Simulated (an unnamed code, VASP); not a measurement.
One calculation of RbCl, two programs

Contents of INCAR:

```
PREC = Accurate ; ENCUT = 500
EDIFF = 1E-6 ; ISMEAR = -1
SIGMA = 0.05 ; LREAL = False
LASPH = True ; NELM = 120
ALGO = Normal ; ISIF = 2
LWAVE = False ; LCHARG = False
GGA = PS ; IVDW = 12
NBANDS = 15 ; GGA_COMPAT = False
```

KPOINTS

```
regular mesh
0
Gamma
  7 7 7
```

Contents of POSCAR:

```
RbCl
1.0
    0.0000000000      3.2740000000      3.2740000000
    3.2740000000      0.0000000000      3.2740000000
    3.2740000000      3.2740000000      0.0000000000
Rb Cl
1 1
Direct
    0.0000000000      0.0000000000      0.0000000000
    0.5000000000      0.5000000000      0.5000000000
```

input.yaml

```yaml
crystal:
  lattice:
    - [0.0, 3.274, 3.274]
    - [3.274, 0.0, 3.274]
    - [3.274, 3.274, 0.0]
  atoms:
    - { symbol: Rb, position: [0.0, 0.0, 0.0] }
    - { symbol: Cl, position: [0.5, 0.5, 0.5] }
kpoints:
  mp_grid: { grid: [7, 7, 7] }
scf:
  occupations: { method: fermi_dirac, width: 0.05 }
hamiltonian:
  xc: pbesol
  dispersion: d3bj
  pseudopotentials: { kind: all_electron, lapw: { basis_error: 0.001 } }
output:
  forces: true
  stress: true
  eigenvalues: true
```

Alike in both runs: task single point; functional PBEsol; dispersion D3(BJ); k mesh 7 × 7 × 7; occupations fermi-dirac, width 0.05 eV; no spin polarisation.

|  | VASP | unnamed code |
| --- | --- | --- |
| version | VASP 6.6.1 | unnamed code |
| potentials or method | VASP PAW PBE potentials, release 64 (Rb_sv, Cl), cutoff 500 eV | all-electron LAPW, scalar-relativistic |

|  | VASP | unnamed code | unnamed code less VASP |
| --- | --- | --- | --- |
| gap on the k mesh at the Fermi level (eV) | 4.89 | 4.89 | +0.004 |
| least direct gap on the mesh (eV) | 4.89 | 4.89 | +0.004 |
| pressure (GPa) | -1.0 | -1.0 | -0.01 |

VASP's potentials were made for PBE, not for PBEsol. The unnamed code ran all-electron here, and VASP with PAW potentials.

How long it took:

|  | VASP | unnamed code |
| --- | --- | --- |
| wall time | not given | 2.9 s |
| run on | 1 core | 1 thread |
| processor | AMD EPYC 7R13 | Arm Neoverse V2 |
| launch command | `mpirun -np 1 vasp_std > vasp.out` | `dft run input.yaml --threads 1 --pin off --max-ram 3072MiB --backend cpu --events-out ev --progress --plain --runs-dir out` |

Each run was timed once on a shared host, so it is rough. A run may also have computed things that aren't shown. The unnamed code was a development build.
